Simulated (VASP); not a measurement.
Wanted: the native input for a VASP 6.6.1 run.

* Task: single point
* Functional: PBE
* Potentials or basis: VASP PAW PBE potentials, release 64 (Bi_d, Pd, Br)
* Cutoff: 500 eV
* k mesh: 3 × 3 × 3
* Occupations: gaussian, width 0.2 eV
* Spin: no spin polarisation
* Dipole correction: no
* Further INCAR settings: ALGO = Normal; EDIFF = 1e-06; NBANDS = 42

The structure of Bi2Pd3Br lies in POSCAR:

```
Bi2Pd3Br
1.0
    5.9902763767      0.0000000000      0.0000000000
   -2.9951381883      5.1877315179      0.0000000000
    0.0000000000      0.0000000000      4.4764697219
Bi Pd Br
2 3 1
Direct
    0.6666666667      0.3333333333      0.5000770021
    0.3333333333      0.6666666667      0.4999229979
    0.5000000000      0.0000000000      0.0000000000
    0.0000000000      0.5000000000      0.0000000000
    0.5000000000      0.5000000000      0.0000000000
    0.0000000000      0.0000000000      0.5000000000
```

The cell was generated, and may not be a known phase.

These files were run (other wordings do the same):

INCAR

```
SYSTEM = Bi2Pd3Br
PREC = Accurate
ENCUT = 500
EDIFF = 1E-6
ISMEAR = 0
SIGMA = 0.2
LREAL = .False.
LASPH = .True.
NELM = 120
ALGO = Normal
ISIF = 2
LWAVE = .False.
LCHARG = .False.
GGA = PE
NBANDS = 42
GGA_COMPAT = .False.
```

KPOINTS

```
regular mesh
0
Gamma
  3 3 3
  0 0 0
```

Potentials or basis: VASP PAW PBE potentials, release 64 (Bi_d, Pd, Br).

Command:

```sh
$ cat potpaw_PBE.64/Bi_d/POTCAR potpaw_PBE.64/Pd/POTCAR potpaw_PBE.64/Br/POTCAR > POTCAR
$ mpirun -np 1 vasp_std > vasp.out
```

Results of the run:

```json
{
 "Pressure": "-0.3 GPa",
 "Band gap on the k mesh": "zero (an odd number of electrons rules out a gap without spin polarisation)"
}
```

Caveat: the k points lie up to 0.47 Å⁻¹ apart, too coarse for converged energies and pressures of a metal; spin-orbit coupling is left out, which moves the levels of the heavy elements.

Wall time 64 s on 1 thread of Intel Xeon 8481C (shared host), peak memory 0.28 GiB.
